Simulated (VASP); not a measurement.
Input of a VASP 6.6.1 run:

File INCAR:

```
ALGO     = Normal         # electronic algorithm
EDIFF    = 1E-6           # SCF threshold, eV
ENCUT    = 600            # plane-wave cutoff, eV
GGA      = PE             # functional
GGA_COMPAT= False        
ISIF     = 2              # what is computed and relaxed
ISMEAR   = 0              # smearing method
LASPH    = True           # aspherical terms in the spheres
LCHARG   = True           # write CHGCAR
LELF     = True           # ELF
LREAL    = False          # projectors in reciprocal space
LVHAR    = True         
LWAVE    = False          # write WAVECAR
NBANDS   = 17             # bands
NELM     = 120            # most SCF steps
PREC     = Accurate       # precision mode
SIGMA    = 0.2            # smearing width, eV
```

Contents of KPOINTS:

```
k-points
0
Gamma
  3 3 5
```

File POSCAR:

```
Mg3S2
1.0
    6.8763371222      0.0000000000      0.0000000000
   -3.4381685611      5.9550826328      0.0000000000
    0.0000000000      0.0000000000      4.4757150685
Mg S
3 2
Direct
    0.3333333333      0.6666666667      0.5000000000
    0.6666666667      0.3333333333      0.5000000000
    0.0000000000      0.0000000000      0.5000000000
    0.3333333333      0.6666666667      0.0000000000
    0.6666666667      0.3333333333      0.0000000000
```

Potentials or basis: VASP PAW PBE potentials, release 64 (Mg, S).

Launch:

```sh
$ cat potpaw_PBE.64/Mg/POTCAR potpaw_PBE.64/S/POTCAR > POTCAR
$ mpirun -np 1 vasp_std > vasp.out
```

Task: Predict the pressure.

Result: 0.0 GPa.

Task: Estimate the band gap on the k mesh.

Result: 0.96 eV (least direct gap 1.04 eV).

Stress tensor (GPa, compression positive):
```
 0.08  0.00  0.00
 0.00  0.08  0.00
 0.00  0.00 -0.20
```

A k mesh can miss the band edges.

The PBE single point behind this (5 atoms in its input) took 46 s (wall time) on one MPI rank of Intel Xeon (Emerald Rapids). The host was shared, so the time is rough.
